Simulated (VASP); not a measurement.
# RaBr2 (R-3m) in VASP: relaxation of shape and atoms at fixed volume with PBEsol

Aim: the relaxation of shape and atoms at fixed volume of RaBr2 with PBEsol.

All numbers are computed with VASP 6.6.1; they aren't measurements. Logs are shortened: lines on timing, memory, paths and dates and some standing lists are left out, and cuts for length are marked.

## Step 1: The cell of the first run

It takes space group R-3m (No. 166, trigonal). Conventional cell: a = 5.109 Å, b = 5.109 Å, c = 24.829 Å, α = 90.00°, β = 90.00°, γ = 120.00°. Within 4.3 Å of Ra (site symmetry -3m) lie 6 Br at 3.31 Å. Br (site symmetry 3m) has 3 Ra at 3.31 Å and 3 Br at 4.20 Å within 4.3 Å.

## Step 2: Relaxation of shape and atoms at fixed volume, PBEsol (62.37 Å³/atom)

INCAR

```
SYSTEM = RaBr2
ALGO = Normal ; EDIFF = 1E-7
EDIFFG = -0.01 ; ENCUT = 500
GGA = PS ; GGA_COMPAT = .False.
IBRION = 2 ; ISIF = 4
ISMEAR = 0 ; LASPH = .True.
LCHARG = .False. ; LREAL = .False.
LWAVE = .False. ; NELM = 120
NELMIN = 4 ; NSW = 60
PREC = Accurate ; SIGMA = 0.05
```

KPOINTS

```
k-points
0
Gamma
  6 6 6
  0 0 0
```

POSCAR

```
RaBr2
1.0
    2.5546740531      1.4749417522      8.2761872357
   -2.5546740531      1.4749417522      8.2761872357
    0.0000000000     -2.9498835045      8.2761872357
Ra Br
1 2
Direct
    0.0000000000      0.0000000000      0.0000000000
    0.2732317589      0.2732317589      0.2732317589
    0.7267682411      0.7267682411      0.7267682411
```

Potentials or basis: VASP PAW PBE potentials, release 64 (Ra_sv, Br).

Run with:

```sh
> cat potpaw_PBE.64/Ra_sv/POTCAR potpaw_PBE.64/Br/POTCAR > POTCAR
> mpirun -np 1 vasp_std > vasp.out
```

OUTCAR:

```text
SYSTEM = RaBr2
   EDIFF = 1E-7
   EDIFFG = -0.01
   ENCUT = 500
   GGA = PS
   IBRION = 2
   ISIF = 4
   ISMEAR = 0
   LASPH = .True.
   LREAL = .False.
   NELM = 120
   NELMIN = 4
   NSW = 60
   PREC = Accurate

 ion  position               nearest neighbor table
   1  0.000  0.000  0.000-
   2  0.273  0.273  0.273-
   3  0.727  0.727  0.727-

  LATTYP: Found a trigonal (rhomboedric) cell.
 ALAT       =     8.7861873330
 COS(alpha) =     0.8309169504

  Lattice vectors:

 A1 = (   2.5546740531,   1.4749417522,   8.2761872357)
 A2 = (  -2.5546740531,   1.4749417522,   8.2761872357)
 A3 = (   0.0000000000,  -2.9498835045,   8.2761872357)

Analysis of symmetry for initial positions (statically):
=====================================================================
 Subroutine PRICEL returns:
 Original cell was already a primitive cell.

 Routine SETGRP: Setting up the symmetry group for a
 trigonal (rhombohedral) supercell.

 Subroutine GETGRP returns: Found 12 space group operations
 (whereof 12 operations were pure point group operations)
 out of a pool of 12 trial point group operations.

The static configuration has the point symmetry D_3d.

Analysis of symmetry for dynamics (positions and initial velocities):
=====================================================================
 Subroutine PRICEL returns:
 Original cell was already a primitive cell.

 Routine SETGRP: Setting up the symmetry group for a
 trigonal (rhombohedral) supercell.

 Subroutine GETGRP returns: Found 12 space group operations
 (whereof 12 operations were pure point group operations)
 out of a pool of 12 trial point group operations.

The dynamic configuration has the point symmetry D_3d.

 Subroutine INISYM returns: Found 12 space group operations
 (whereof 12 operations are pure point group operations),
 and found     1 'primitive' translations

----------------------------------------------------------------------------------------

                                     Primitive cell

  volume of cell :     187.1078

  direct lattice vectors                    reciprocal lattice vectors
     2.554674053  1.474941752  8.276187236     0.195719685  0.112998813  0.040276195
[... 83 lines left out ...]
   LNONCOLLINEAR =      F non collinear calculations
   LSORBIT =      F    spin-orbit coupling
   LASPH  =      T    aspherical Exc in radial PAW
   ENCUT  =  500.0 eV  36.75 Ry    6.06 a.u.  16.02 16.02 16.02*2*pi/ulx,y,z
   NELM   =    120;   NELMIN=  4; NELMDL= -5     # of ELM steps
   EDIFF  = 0.1E-06   stopping-criterion for ELM
   LREAL  =      F    real-space projection
   EDIFFG = -.1E-01   stopping-criterion for IOM
   NSW    =     60    number of steps for IOM
   IBRION =      2    ionic relax: 0-MD 1-quasi-New 2-CG
   NFREE  =      1    steps in history (QN), initial steepest desc. (CG)
   ISIF   =      4    stress and relaxation
   ISYM   =      2    0-nonsym 1-usesym 2-fastsym
   POTIM  = 0.5000    time-step for ionic-motion
   TEBEG  =    0.0;   TEEND  =   0.0 temperature during run
   PSTRESS=    0.0 pullay stress
   NELECT =      24.0000    total number of electrons
   NUPDOWN=      -1.0000    fix difference up-down
   EMIN   =  10.00;   EMAX   =-10.00  energy-range for DOS
[... 5 lines left out ...]
     AMIX     =   0.40;   BMIX     =  1.00
     AMIX_MAG =   1.60;   BMIX_MAG =  1.00
  volume/ion in A,a.u.               =      62.37       420.89
  Fermi-wavevector in a.u.,A,eV,Ry     =   0.825622  1.560199  9.274435  0.681652
  Thomas-Fermi vector in A             =   1.937513
   LORBIT       =      0    0 simple, 1 ext, 2 COOP (PROOUT), +10 PAW based schemes
   GGA     = PS    functional components
   LHFCALC =     F    Hartree Fock is set to
   AEXX    =    0.0000 exact exchange contribution
   IVDW    =     0    specifies the selected vdW correction
   LEPSILON=     F    determine dielectric tensor
   LRPA    =     F    only Hartree local field effects (RPA)
 conjugate gradient relaxation of ions
 non-spin polarized calculation
 Gauss-broadening in eV      SIGMA  =   0.05
  energy-cutoff  :      500.00
  volume of cell :      187.11
 maximum number of plane-waves:      4795
   NGX = 33   NGY = 33   NGZ = 33

--------------------------------------- Ionic step        1  -------------------------------------------

 number of electron      24.0000001 magnetization

 Free energy of the ion-electron system (eV)
  ---------------------------------------------------
  ext. energy  EPLUGINS =         0.00000000
  ---------------------------------------------------
  free energy    TOTEN  =       -11.45123660 eV

  energy without entropy =      -11.45123660  energy(sigma->0) =      -11.45123660

------------------------ aborting loop because EDIFF is reached ----------------------------------------

  FORCE on cell =-STRESS in cart. coord.  units (eV):
  Direction    XX          YY          ZZ          XY          YZ          ZX
  --------------------------------------------------------------------------------------
  -------------------------------------------------------------------------------------
  Total       -0.4986267     -0.4986267     -0.2409357      0.0000000      0.0000000      0.0000000
  in kB       -4.2696690     -4.2696690     -2.0630980      0.0000000      0.0000000      0.0000000
  external PRESSURE =      -3.5341453 kB  Pullay stress =       0.0000000 kB
[... 135 lines left out ...]
--------------------------------------- Ionic step        5  -------------------------------------------

 number of electron      23.9999999 magnetization

 Free energy of the ion-electron system (eV)
  ---------------------------------------------------
  ext. energy  EPLUGINS =         0.00000000
  ---------------------------------------------------
  free energy    TOTEN  =       -11.45501737 eV

  energy without entropy =      -11.45501737  energy(sigma->0) =      -11.45501737

 E-fermi :  -2.4962     XC(G=0):  -5.8346

 val. band max:       -2.7842423099   @ k =  -0.1667   0.1667   0.0000
 cond. band min:       1.7680243459   @ k =   0.0000   0.0000   0.0000
 fundamental gap:      4.5522666558
 Fermi energy:        -2.4962280117

 k-point     1 :       0.0000    0.0000    0.0000
  band No.  band energies     occupation
      1     -30.0227      2.00000
      2     -15.1679      2.00000
      3     -15.1602      2.00000
      4     -11.7457      2.00000
      5     -11.7457      2.00000
      6     -11.5889      2.00000
[... 433 lines left out ...]
      3     -15.1303      2.00000
      4     -11.8773      2.00000
      5     -11.7617      2.00000
      6     -11.5614      2.00000
[... 8 lines left out ...]
     15       3.9712      0.00000
     16       4.2615      0.00000

 [... further k-points ...]
[... 5 lines left out ...]
  --------------------------------------------------------------------------------------
  -------------------------------------------------------------------------------------
  Total       -0.0596776     -0.0596776     -0.0708715      0.0000000      0.0000000     -0.0000000
  in kB       -0.5110109     -0.5110109     -0.6068621      0.0000000      0.0000000     -0.0000000
  external PRESSURE =      -0.5429613 kB  Pullay stress =       0.0000000 kB
[... 18 lines left out ...]
  FREE ENERGIE OF THE ION-ELECTRON SYSTEM (eV)
  ---------------------------------------------------
  free  energy   TOTEN  =       -11.4550173719 eV

  energy  without entropy=      -11.4550173719  energy(sigma->0) =      -11.45501737

 reached required accuracy - stopping structural energy minimisation
```

Wall time 27 min (1 thread of Intel Xeon 8259CL, shared host); peak memory 0.68 GiB.

What came out:

```yaml
Free_energy: -11.4550 eV
Energy_gained_by_relaxing: 1.3 meV/atom
Ionic_steps: 5
Pressure_after_relaxing: -0.1 GPa
Largest_force_after_relaxing: 0.006 eV/Å
Band_gap_on_the_k_mesh: 4.55 eV (least direct gap 4.63 eV)
```

Forces in eV/Å, atoms in the order of the input:
```
Ra   0.000  0.000  0.000
Br   0.000  0.000  0.006
Br   0.000  0.000 -0.006
```

The path:
```tsv
step	energy change (eV)	largest force (eV/Å)	pressure (GPa)	volume (Å³)
1	0.0000	0.0592	-0.35	187.11
2	-0.0010	0.0521	-0.31	187.11
3	-0.0030	0.0296	-0.19	187.11
4	-0.0032	0.0171	0.07	187.11
5	-0.0038	0.0057	-0.05	187.11
```

Final structure:
```
Ra Br
1.0
     2.52984    1.46060    8.43948
    -2.52984    1.46060    8.43948
     0.00000   -2.92121    8.43948
Ra Br
1 2
Direct
  0.00000 0.00000 0.00000
  0.27405 0.27405 0.27405
  0.72595 0.72595 0.72595
```

Levels at points of the mesh, in eV from the valence-band top:
```tsv
k point	band 9	band 10	band 11	band 12	band 13	band 14	band 15	band 16
(0.00, 0.00, 0.00)	-1.00	-0.12	-0.12	-0.08	4.55	6.02	6.02	6.97
(0.50, 0.00, 0.00)	-0.39	-0.30	-0.26	-0.13	5.44	6.52	7.20	7.21
(0.50, 0.50, 0.00)	-0.41	-0.27	-0.26	-0.11	5.41	6.42	7.07	7.33
(0.50, 0.50, 0.50)	-1.00	-0.15	-0.12	-0.12	4.96	6.03	6.03	6.25
```

Caveat: the PAW data sets were made with another functional, which shifts forces and pressure a little; spin-orbit coupling is left out, which moves the levels of the heavy elements. A k mesh can miss the band edges.
